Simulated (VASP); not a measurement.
# Al2O3 in VASP: notebook, part 2 of 2

VASP 6.6.1. Earlier steps stand in the parts before.

### Step 4. Single point, r2SCAN

The input, POSCAR:

```
Al2O3
1.0
    2.8843250000      0.0000000000      0.0000000000
   -1.4421620000      2.4978990000      0.0000000000
    0.0000000000      0.0000000000      9.3367540000
Al O
2 3
Direct
    0.0000000000      0.0000000000      0.1499920000
    0.0000000000      0.0000000000      0.8500080000
    0.3333333333      0.6666666667      0.2223170000
    0.6666666667      0.3333333333      0.0107103604
    0.3333333333      0.6666666667      0.7776830000
```

The input, INCAR.step1:

```
SYSTEM = Al2O3
PREC = Accurate
ENCUT = 520
ISMEAR = -1
SIGMA = 0.3
LREAL = .FALSE.
LASPH = .TRUE.
NELM = 100
NBANDS = 20
ISYM = 0
GGA = PE
ALGO = Normal
EDIFF = 1E-4
LWAVE = .TRUE.
LCHARG = .FALSE.
```

The input, INCAR.step2:

```
SYSTEM = Al2O3
PREC = Accurate
ENCUT = 520
EDIFF = 1E-6
ISMEAR = -1
SIGMA = 0.3
LREAL = .FALSE.
LASPH = .TRUE.
NELM = 100
ALGO = Normal
ISIF = 2
LWAVE = .FALSE.
LCHARG = .FALSE.
METAGGA = R2SCAN
LMIXTAU = .TRUE.
NBANDS = 20
ISYM = 0
ISTART = 1
```

The input, KPOINTS:

```
Automatic mesh
0
Gamma
  7 7 2
  0.5 0.5 0.5
```

Potentials or basis: VASP PAW PBE potentials, release 64 (Al, O).

Command:

```
cat potpaw_PBE.64/Al/POTCAR potpaw_PBE.64/O/POTCAR > POTCAR
cp INCAR.step1 INCAR
mpirun -np 1 vasp_std > vasp.out
cp INCAR.step2 INCAR
mpirun -np 1 vasp_std > vasp.out
```

OUTCAR:

```text
SYSTEM = Al2O3
   PREC = Accurate
   ENCUT = 520
   EDIFF = 1E-6
   ISMEAR = -1
   LREAL = .FALSE.
   LASPH = .TRUE.
   NELM = 100
   ISIF = 2
   METAGGA = R2SCAN
   ISYM = 0
   ISTART = 1

 ion  position               nearest neighbor table
   1  0.000  0.000  0.150-   3 1.80   3 1.80   3 1.80   4 2.11   4 2.11   4 2.11   2 2.80
   2  0.000  0.000  0.850-   5 1.80   5 1.80   5 1.80   4 2.24   4 2.24   4 2.24   1 2.80
   3  0.333  0.667  0.222-   1 1.80   1 1.80   1 1.80
   4  0.667  0.333  0.011-   1 2.11   1 2.11   1 2.11   2 2.24   2 2.24   2 2.24
   5  0.333  0.667  0.778-   2 1.80   2 1.80   2 1.80

IMPORTANT INFORMATION: All symmetrisations will be switched off!
NOSYMM: (Re-)initialisation of all symmetry stuff for point group C_1.

----------------------------------------------------------------------------------------

                                     Primitive cell

  volume of cell :      67.2690

  direct lattice vectors                    reciprocal lattice vectors
     2.884325000  0.000000000  0.000000000     0.346701568  0.200168152  0.000000000
    -1.442162000  2.497899000  0.000000000     0.000000000  0.400336443  0.000000000
     0.000000000  0.000000000  9.336754000     0.000000000  0.000000000  0.107103604

  length of vectors
     2.884325000  2.884324990  9.336754000     0.400336441  0.400336443  0.107103604

  position of ions in fractional coordinates (direct lattice)
     0.000000000  0.000000000  0.149992000
     0.000000000  0.000000000  0.850008000
     0.333333333  0.666666667  0.222317000
     0.666666667  0.333333333  0.010710360
     0.333333333  0.666666667  0.777683000

  ion indices of the primitive-cell ions
   primitive index   ion index
                 1           1
                 2           2
                 3           3
                 4           4
                 5           5

----------------------------------------------------------------------------------------

 KPOINTS: Automatic mesh

Automatic generation of k-mesh.
 Grid dimensions read from file:
 generate k-points for:    7    7    2

 Generating k-lattice:

  Cartesian coordinates                     Fractional coordinates (reciprocal lattice)
     0.049528795  0.028595450  0.000000000     0.142857143  0.000000000  0.000000000
     0.000000000  0.057190920  0.000000000     0.000000000  0.142857143  0.000000000
     0.000000000  0.000000000  0.053551802     0.000000000  0.000000000  0.500000000

  Length of vectors
     0.057190920  0.057190920  0.053551802

  Shift w.r.t. Gamma in fractional coordinates (k-lattice)
     0.500000000  0.500000000  0.500000000

 Subroutine IBZKPT returns following result:
 ===========================================

 Found    147 irreducible k-points:

 Following reciprocal coordinates:
            Coordinates               Weight
  0.071429  0.071429  0.250000      2.000000
 -0.071429  0.142857  0.250000      2.000000
 -0.142857  0.071429  0.250000      2.000000
 -0.071429 -0.071429  0.250000      2.000000
  0.071429 -0.142857  0.250000      2.000000
  0.142857 -0.071429  0.250000      2.000000
[... 16 lines left out ...]
  0.071429 -0.428571  0.250000      2.000000
  0.428571 -0.357143  0.250000      2.000000
 [... further k-points ...]
   k-points           NKPTS =    147   k-points in BZ     NKDIM =    147   number of bands    NBANDS=     20
   number of dos      NEDOS =    301   number of ions     NIONS =      5
   total plane-waves  NPLWV =  40320
   dimension x,y,z NGX =    24 NGY =   24 NGZ =   70
   dimension x,y,z NGXF=    48 NGYF=   48 NGZF=  140
   ions per type =               2   3
   NGX,Y,Z   is equivalent  to a cutoff of  13.83, 13.83, 12.46 a.u.
   NGXF,Y,Z  is equivalent  to a cutoff of  27.67, 27.67, 24.93 a.u.
 SYSTEM =  Al2O3
   PREC   = accura    normal or accurate (medium, high low for compatibility)
   ISTART =      1    job   : 0-new  1-cont  2-samecut
   ICHARG =      0    charge: 1-file 2-atom 10-const
   ISPIN  =      1    spin polarized calculation?
   LNONCOLLINEAR =      F non collinear calculations
   LSORBIT =      F    spin-orbit coupling
   LASPH  =      T    aspherical Exc in radial PAW
   ENCUT  =  520.0 eV  38.22 Ry    6.18 a.u.   5.36  5.36 17.36*2*pi/ulx,y,z
   NELM   =    100;   NELMIN=  2; NELMDL=  0     # of ELM steps
   EDIFF  = 0.1E-05   stopping-criterion for ELM
   LREAL  =      F    real-space projection
   EDIFFG = 0.1E-04   stopping-criterion for IOM
   NSW    =      0    number of steps for IOM
   IBRION =     -1    ionic relax: 0-MD 1-quasi-New 2-CG
   NFREE  =      0    steps in history (QN), initial steepest desc. (CG)
   ISIF   =      2    stress and relaxation
   ISYM   =      0    0-nonsym 1-usesym 2-fastsym
   POTIM  = 0.5000    time-step for ionic-motion
   TEBEG  =    0.0;   TEEND  =   0.0 temperature during run
   PSTRESS=    0.0 pullay stress
   NELECT =      24.0000    total number of electrons
   NUPDOWN=      -1.0000    fix difference up-down
   EMIN   =  10.00;   EMAX   =-10.00  energy-range for DOS
   EFERMI =   0.00;   METHOD = LEGACY
   ISMEAR =    -1;   SIGMA  =   0.30  broadening in eV -4-tet -1-fermi 0-gaus
   EFERMI_NEDOS =   21; number of points for ismear=-14 and -15
   IALGO  =     38    algorithm
   IMIX   =      4    mixing-type and parameters
     AMIX     =   0.40;   BMIX     =  1.00
     AMIX_MAG =   1.60;   BMIX_MAG =  1.00
  volume/ion in A,a.u.               =      13.45        90.79
  Fermi-wavevector in a.u.,A,eV,Ry     =   1.161111  2.194181 18.343072  1.348178
  Thomas-Fermi vector in A             =   2.297686
   LORBIT       =      0    0 simple, 1 ext, 2 COOP (PROOUT), +10 PAW based schemes
   METAGGA = R2SCAN    functional components
   LHFCALC =     F    Hartree Fock is set to
   AEXX    =    0.0000 exact exchange contribution
   IVDW    =     0    specifies the selected vdW correction
   LEPSILON=     F    determine dielectric tensor
   LRPA    =     F    only Hartree local field effects (RPA)
 non-spin polarized calculation
  energy-cutoff  :      520.00
  volume of cell :       67.27
 maximum number of plane-waves:      1830
 NGX is ok and might be reduce to    24
   NGX = 11   NGY = 11   NGZ = 35

 number of electron      23.9999990 magnetization

 Free energy of the ion-electron system (eV)
  ---------------------------------------------------
  ext. energy  EPLUGINS =         0.00000000
  ---------------------------------------------------
  free energy    TOTEN  =       -46.70247351 eV

  energy without entropy =      -46.70225211  energy(sigma->0) =      -46.70236281

 E-fermi :   3.9214     XC(G=0):  -8.7590

 val. band max:        0.7258604579   @ k =  -0.3571  -0.3571   0.2500
 cond. band min:       6.3192368346   @ k =  -0.0714   0.0714   0.2500
 fundamental gap:      5.5933763767
 Fermi energy:         3.9213708745

 k-point     1 :       0.0714    0.0714    0.2500
  band No.  band energies     occupation
      1     -19.1338      2.00000
      2     -18.1813      2.00000
      3     -16.7055      2.00000
      4      -4.5184      2.00000
      5      -2.2895      2.00000
      6      -1.8725      2.00000
[... 12 lines left out ...]
     19      15.1059      0.00000
     20      16.1008      0.00000

 k-point     2 :      -0.0714    0.1429    0.2500
  band No.  band energies     occupation
      1     -19.1338      2.00000
      2     -18.1813      2.00000
      3     -16.7055      2.00000
      4      -4.5184      2.00000
      5      -2.2895      2.00000
      6      -1.8725      2.00000
[... 12 lines left out ...]
     19      15.1059      0.00000
     20      16.1008      0.00000
[... 465 lines left out ...]
      3     -16.4205      2.00000
      4      -5.3552      2.00000
      5      -4.9221      2.00000
      6      -3.6054      2.00000
[... 12 lines left out ...]
     19      14.7060      0.00000
     20      15.8953      0.00000

 k-point    24 :       0.4286   -0.3571    0.2500
  band No.  band energies     occupation
      1     -17.9968      2.00000
      2     -17.3617      2.00000
      3     -16.4205      2.00000
      4      -5.3551      2.00000
      5      -4.9223      2.00000
      6      -3.6056      2.00000
[... 12 lines left out ...]
     19      14.7658      0.00000
     20      15.6579      0.00000

 [... further k-points ...]
[... 5 lines left out ...]
  --------------------------------------------------------------------------------------
  -------------------------------------------------------------------------------------
  Total       -2.0201076     -2.0201752     -1.3576224     -0.0000589     -0.0000022      0.0000038
  in kB      -48.1138497    -48.1154600    -32.3351296     -0.0014026     -0.0000528      0.0000907
  external PRESSURE =     -42.8548131 kB  Pullay stress =       0.0000000 kB

 VOLUME and BASIS-vectors are now :
 -----------------------------------------------------------------------------
  energy-cutoff  :      520.00
  volume of cell :       67.27
      direct lattice vectors                 reciprocal lattice vectors
     2.884325000  0.000000000  0.000000000     0.346701568  0.200168152  0.000000000
    -1.442162000  2.497899000  0.000000000     0.000000000  0.400336443  0.000000000
     0.000000000  0.000000000  9.336754000     0.000000000  0.000000000  0.107103604

 POSITION                                       TOTAL-FORCE (eV/Angst)
 -----------------------------------------------------------------------------------
      0.00000      0.00000      1.40044         0.000002     -0.000001      0.799681
      0.00000      0.00000      7.93632         0.000001     -0.000001      0.359510
      0.00000      1.66527      2.07572        -0.000002      0.000001     -0.104551
      1.44216      0.83263      0.10000         0.000002     -0.000001     -1.759922
      0.00000      1.66527      7.26103        -0.000002      0.000001      0.705282
 -----------------------------------------------------------------------------------
    total drift:                               -0.000011      0.000006      0.000220

  FREE ENERGIE OF THE ION-ELECTRON SYSTEM (eV)
  ---------------------------------------------------
  free  energy   TOTEN  =       -46.7024735074 eV

  energy  without entropy=      -46.7022521062  energy(sigma->0) =      -46.70236281
```

Run time: 9 min. Hardware: 1 thread of Intel Xeon Platinum 8375C at 2.90GHz (Ice Lake), shared host; peak memory 0.3 GiB.

What came out:

```
Free energy            : -46.7025 eV
Pressure               : -4.3 GPa
Largest force          : 1.760 eV/Å
Band gap on the k mesh : 5.59 eV, indirect (least direct gap 5.84 eV)
```

Forces in eV/Å, atoms in the order of the input:
```
Al   0.000  0.000  0.800
Al   0.000  0.000  0.360
O    0.000  0.000 -0.105
O    0.000  0.000 -1.760
O    0.000  0.000  0.705
```

Stress tensor (GPa, compression positive):
```
-4.81  0.00  0.00
 0.00 -4.81  0.00
 0.00  0.00 -3.23
```

Levels at points of the mesh, in eV from the valence-band top:
```
           k point  band 8  band 9  band 10  band 11  band 12  band 13  band 14  band 15  band 16  band 17
(0.07, 0.07, 0.25)   -1.89   -1.56    -1.05    -0.68    -0.11     6.09     8.11     9.21    10.63    13.35
```

Caveat: the PAW data sets were made with another functional, which shifts forces and pressure a little. r2SCAN opens gaps a little over a GGA but as a rule still falls short of measured ones.
